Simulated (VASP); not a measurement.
# Al3InN4 (I4/mmm) in VASP: a series of runs, part 2 of 2

VASP 6.6.1. The steps go on from the part before.

### Step 3. Single point, PBE, collinear spin, ferromagnetic start

The input, INCAR:

```
SYSTEM = Al3InN4
ALGO     = Normal         ! electronic algorithm
EDIFF    = 1E-6           ! SCF threshold, eV
ENCUT    = 600            ! plane-wave cutoff, eV
GGA      = PE             ! functional
GGA_COMPAT= .FALSE.      
ISIF     = 2              ! what is computed and relaxed
ISMEAR   = 0              ! smearing method
ISPIN    = 2              ! spin polarisation
LASPH    = .TRUE.         ! aspherical terms in the spheres
LCHARG   = .FALSE.        ! write CHGCAR
LORBIT   = 11             ! projections on sites
LREAL    = .FALSE.        ! projectors in reciprocal space
LWAVE    = .FALSE.        ! write WAVECAR
MAGMOM   = 0 0 0 0 1 1 1 1 ! initial moments
NBANDS   = 35             ! bands
NELM     = 200            ! most SCF steps
PREC     = Accurate       ! precision mode
SIGMA    = 0.1            ! smearing width, eV
```

The input, KPOINTS:

```
k-points
0
G
  6 6 6
  0 0 0
```

The input, POSCAR:

```
Al3InN4
1.0
   -2.4208997300      2.4208997300      4.8417994600
    2.4208997300     -2.4208997300      4.8417994600
    2.4208997300      2.4208997300     -4.8417994600
Al In N
3 1 4
Direct
    0.0000000000      0.0000000000      0.0000000000
    0.7500000000      0.2500000000      0.5000000000
    0.2500000000      0.7500000000      0.5000000000
    0.5000000000      0.5000000000      0.0000000000
    0.7500000000      0.7500000000      0.0000000000
    0.2500000000      0.2500000000      0.0000000000
    0.5000000000      0.0000000000      0.5000000000
    0.0000000000      0.5000000000      0.5000000000
```

Potentials or basis: VASP PAW PBE potentials, release 64 (Al, In_d, N).

Run with:

```
cat potpaw_PBE.64/Al/POTCAR potpaw_PBE.64/In_d/POTCAR potpaw_PBE.64/N/POTCAR > POTCAR
mpirun -np 1 vasp_std > vasp.out
```

OUTCAR:

```text
SYSTEM = Al3InN4
   EDIFF = 1E-6
   ENCUT = 600
   GGA = PE
   ISIF = 2
   ISMEAR = 0
   ISPIN = 2
   LASPH = .TRUE.
   LORBIT = 11
   LREAL = .FALSE.
   NELM = 200
   PREC = Accurate

 ion  position               nearest neighbor table
   1  0.000  0.000  0.000-   5 2.42   6 2.42   7 2.42   8 2.42   8 2.42   7 2.42   4 3.42   4 3.42
                             4 3.42   4 3.42
   2  0.750  0.250  0.500-   5 2.42   6 2.42   7 2.42   8 2.42   5 2.42   6 2.42   4 3.42   4 3.42
                             4 3.42   4 3.42
   3  0.250  0.750  0.500-   5 2.42   6 2.42   7 2.42   8 2.42   6 2.42   5 2.42   4 3.42   4 3.42
                             4 3.42   4 3.42
   4  0.500  0.500  0.000-   5 2.42   6 2.42   7 2.42   8 2.42   7 2.42   8 2.42   2 3.42   1 3.42
                             2 3.42   2 3.42   3 3.42   1 3.42   3 3.42   3 3.42   1 3.42   2 3.42
   5  0.750  0.750  0.000-   1 2.42   2 2.42   3 2.42   4 2.42   2 2.42   3 2.42
   6  0.250  0.250  0.000-   1 2.42   2 2.42   3 2.42   4 2.42   3 2.42   2 2.42
   7  0.500  0.000  0.500-   1 2.42   2 2.42   3 2.42   4 2.42   4 2.42   1 2.42
   8  0.000  0.500  0.500-   1 2.42   2 2.42   3 2.42   4 2.42   1 2.42   4 2.42

  LATTYP: Found a body centered tetragonal cell.
 ALAT       =     4.8417994600
 C/A-ratio  =     2.0000000000

  Lattice vectors:

 A1 = (  -2.4208997300,   2.4208997300,   4.8417994600)
 A2 = (   2.4208997300,  -2.4208997300,   4.8417994600)
 A3 = (   2.4208997300,   2.4208997300,  -4.8417994600)

Analysis of symmetry for initial positions (statically):
=====================================================================
 Subroutine PRICEL returns:
 Original cell was already a primitive cell.

 Routine SETGRP: Setting up the symmetry group for a
 body centered tetragonal supercell.

 Subroutine GETGRP returns: Found 16 space group operations
 (whereof 16 operations were pure point group operations)
 out of a pool of 16 trial point group operations.

The static configuration has the point symmetry D_4h.

Analysis of symmetry for dynamics (positions and initial velocities):
=====================================================================
 Subroutine PRICEL returns:
 Original cell was already a primitive cell.

 Routine SETGRP: Setting up the symmetry group for a
 body centered tetragonal supercell.

 Subroutine GETGRP returns: Found 16 space group operations
 (whereof 16 operations were pure point group operations)
 out of a pool of 16 trial point group operations.

The dynamic configuration has the point symmetry D_4h.

Analysis of structural, dynamic, and magnetic symmetry:
=====================================================================
 Subroutine PRICEL returns:
 Original cell was already a primitive cell.

 Routine SETGRP: Setting up the symmetry group for a
 body centered tetragonal supercell.

 Subroutine GETGRP returns: Found 16 space group operations
 (whereof 16 operations were pure point group operations)
 out of a pool of 16 trial point group operations.

The overall configuration has the point symmetry D_4h.

 Subroutine INISYM returns: Found 16 space group operations
 (whereof 16 operations are pure point group operations),
 and found     1 'primitive' translations

----------------------------------------------------------------------------------------

                                     Primitive cell

[... 118 lines left out ...]
   EFERMI_NEDOS =   21; number of points for ismear=-14 and -15
   IALGO  =     38    algorithm
   IMIX   =      4    mixing-type and parameters
     AMIX     =   0.40;   BMIX     =  1.00
     AMIX_MAG =   1.60;   BMIX_MAG =  1.00
  volume/ion in A,a.u.               =      14.19        95.75
  Fermi-wavevector in a.u.,A,eV,Ry     =   1.175306  2.221007 18.794344  1.381345
  Thomas-Fermi vector in A             =   2.311689
   LORBIT       =     11    0 simple, 1 ext, 2 COOP (PROOUT), +10 PAW based schemes
   GGA     = PE    functional components
   LHFCALC =     F    Hartree Fock is set to
   AEXX    =    0.0000 exact exchange contribution
   IVDW    =     0    specifies the selected vdW correction
   LEPSILON=     F    determine dielectric tensor
   LRPA    =     F    only Hartree local field effects (RPA)
 spin polarized calculation
 Gauss-broadening in eV      SIGMA  =   0.10
  energy-cutoff  :      600.00
  volume of cell :      113.51
 maximum number of plane-waves:      3838
   NGX = 23   NGY = 23   NGZ = 23

 number of electron      41.9999998 magnetization      -0.0000349

 number of electron      41.9999998 magnetization       0.0000064

 Free energy of the ion-electron system (eV)
  ---------------------------------------------------
  ext. energy  EPLUGINS =         0.00000000
  ---------------------------------------------------
  free energy    TOTEN  =       -46.41641886 eV

  energy without entropy =      -46.41522147  energy(sigma->0) =      -46.41582017

 E-fermi :   5.4153     XC(G=0): -10.3586

 val. band max:        5.3523965869   @ k =   0.5000   0.5000   0.0000
 cond. band min:       5.5215020356   @ k =   0.5000   0.5000   0.5000
 fundamental gap:      0.1691054486
 Fermi energy:         5.4152527859

 spin component 1

 k-point     1 :       0.0000    0.0000    0.0000
  band No.  band energies     occupation
      1      -8.7668      1.00000
      2      -8.7624      1.00000
      3      -8.6410      1.00000
      4      -8.1128      1.00000
      5      -8.1128      1.00000
      6      -8.0964      1.00000
[... 853 lines left out ...]
     32      13.7623      0.00000
     33      13.8897      0.00000

 [... further k-points ...]

 spin component 2

 k-point     1 :       0.0000    0.0000    0.0000
  band No.  band energies     occupation
      1      -8.7668      1.00000
      2      -8.7624      1.00000
      3      -8.6410      1.00000
      4      -8.1128      1.00000
      5      -8.1128      1.00000
      6      -8.0964      1.00000
[... 853 lines left out ...]
     32      13.7623      0.00000
     33      13.8897      0.00000

 [... further k-points ...]

 [bands above 33 left out]

------------------------ aborting loop because EDIFF is reached ----------------------------------------

  FORCE on cell =-STRESS in cart. coord.  units (eV):
  Direction    XX          YY          ZZ          XY          YZ          ZX
  --------------------------------------------------------------------------------------
  -------------------------------------------------------------------------------------
  Total      -25.2354103    -25.2354103    -25.1804371      0.0000000      0.0000000      0.0000000
  in kB     -356.2054492   -356.2054492   -355.4294860      0.0000000      0.0000000      0.0000000
  external PRESSURE =    -355.9467948 kB  Pullay stress =       0.0000000 kB

 VOLUME and BASIS-vectors are now :
 -----------------------------------------------------------------------------
  energy-cutoff  :      600.00
  volume of cell :      113.51
      direct lattice vectors                 reciprocal lattice vectors
    -2.420899730  2.420899730  4.841799460     0.000000000  0.206534783  0.103267391
     2.420899730 -2.420899730  4.841799460     0.206534783  0.000000000  0.103267391
     2.420899730  2.420899730 -4.841799460     0.206534783  0.206534783  0.000000000

 POSITION                                       TOTAL-FORCE (eV/Angst)
 -----------------------------------------------------------------------------------
      0.00000      0.00000      0.00000         0.000000      0.000000      0.000000
      0.00000      2.42090      2.42090         0.000000      0.000000      0.000000
      2.42090      0.00000      2.42090         0.000000      0.000000     -0.000000
      0.00000      0.00000      4.84180         0.000000      0.000000     -0.000000
      0.00000      0.00000      7.26270        -0.000000     -0.000000      0.980400
      0.00000      0.00000      2.42090         0.000000      0.000000     -0.980400
      0.00000      2.42090      0.00000         0.000000      0.000000      0.000000
      2.42090      0.00000      0.00000         0.000000      0.000000     -0.000000
 -----------------------------------------------------------------------------------
    total drift:                                0.000000      0.000000      0.000000

  FREE ENERGIE OF THE ION-ELECTRON SYSTEM (eV)
  ---------------------------------------------------
  free  energy   TOTEN  =       -46.4164188630 eV

  energy  without entropy=      -46.4152214731  energy(sigma->0) =      -46.41582017

 total charge

# of ion       s       p       d       tot
------------------------------------------
    1        0.323   0.219   0.000   0.543
    2        0.323   0.218   0.000   0.541
    3        0.323   0.218   0.000   0.541
    4        0.682   0.536   9.969  11.186
    5        1.255   2.252   0.000   3.507
    6        1.255   2.252   0.000   3.507
    7        1.257   2.259   0.000   3.517
    8        1.257   2.259   0.000   3.517
--------------------------------------------------
tot          6.677  10.212   9.969  26.857

 magnetization (x)

# of ion       s       p       d       tot
------------------------------------------
    1       -0.000  -0.000   0.000  -0.000
    2       -0.000  -0.000   0.000  -0.000
    3       -0.000  -0.000   0.000  -0.000
    4       -0.000  -0.000   0.000  -0.000
    5       -0.000   0.000   0.000  -0.000
    6       -0.000   0.000   0.000  -0.000
    7       -0.000   0.000   0.000   0.000
    8       -0.000   0.000   0.000   0.000
--------------------------------------------------
tot         -0.000   0.000   0.000  -0.000
```

It took 12 min on 1 thread of Oxide Virtual Turin-like, shared host; peak memory 0.51 GiB.

Results:

* Free energy: -46.4164 eV
* Pressure: -35.6 GPa
* Largest force: 0.980 eV/Å
* Band gap on the k mesh: zero (filled and empty bands overlap)
* Net moment: 0.00 μB per cell
* Valence electrons inside the program's atomic spheres: Al 0.54; In 11.19; N 3.51, 3.52 (each value once)

Forces in eV/Å, atoms in the order of the input:
```
Al   0.000  0.000  0.000
Al   0.000  0.000  0.000
Al   0.000  0.000  0.000
In   0.000  0.000  0.000
N    0.000  0.000  0.980
N    0.000  0.000 -0.980
N    0.000  0.000  0.000
N    0.000  0.000  0.000
```

Levels at points of the mesh, in eV from the Fermi level:
Spin up:
```tsv
k point	band 17	band 18	band 19	band 20	band 21	band 22	band 23	band 24	band 25	band 26
(0.00, 0.00, 0.00)	-2.04	-2.04	-0.59	-0.43	-0.43	-0.43	0.13	3.16	3.44	5.80
(0.50, 0.00, 0.00)	-1.78	-1.68	-1.67	-0.96	-0.66	3.19	3.25	3.49	3.79	5.59
(0.50, 0.50, 0.00)	-0.80	-0.77	-0.73	-0.37	-0.06	2.91	2.96	4.44	4.49	4.74
(0.50, 0.50, 0.50)	-2.01	-1.33	-1.33	-1.25	-1.25	0.11	0.16	2.50	2.73	5.83
```
Spin down:
| k point | band 17 | band 18 | band 19 | band 20 | band 21 | band 22 | band 23 | band 24 | band 25 | band 26 |
| --- | --- | --- | --- | --- | --- | --- | --- | --- | --- | --- |
| (0.00, 0.00, 0.00) | -2.04 | -2.04 | -0.59 | -0.43 | -0.43 | -0.43 | 0.13 | 3.16 | 3.44 | 5.80 |
| (0.50, 0.00, 0.00) | -1.78 | -1.68 | -1.67 | -0.96 | -0.66 | 3.19 | 3.25 | 3.49 | 3.79 | 5.59 |
| (0.50, 0.50, 0.00) | -0.80 | -0.77 | -0.73 | -0.37 | -0.06 | 2.91 | 2.96 | 4.44 | 4.49 | 4.74 |
| (0.50, 0.50, 0.50) | -2.01 | -1.33 | -1.33 | -1.25 | -1.25 | 0.11 | 0.16 | 2.50 | 2.73 | 5.83 |

Caveat: the cell stands under tension; semilocal functionals underestimate gaps, and a narrow one can read as zero; spin-orbit coupling is left out, which moves the levels of the heavy elements.

The gap in the log of VASP goes by the Fermi energy; the results here count the filled bands.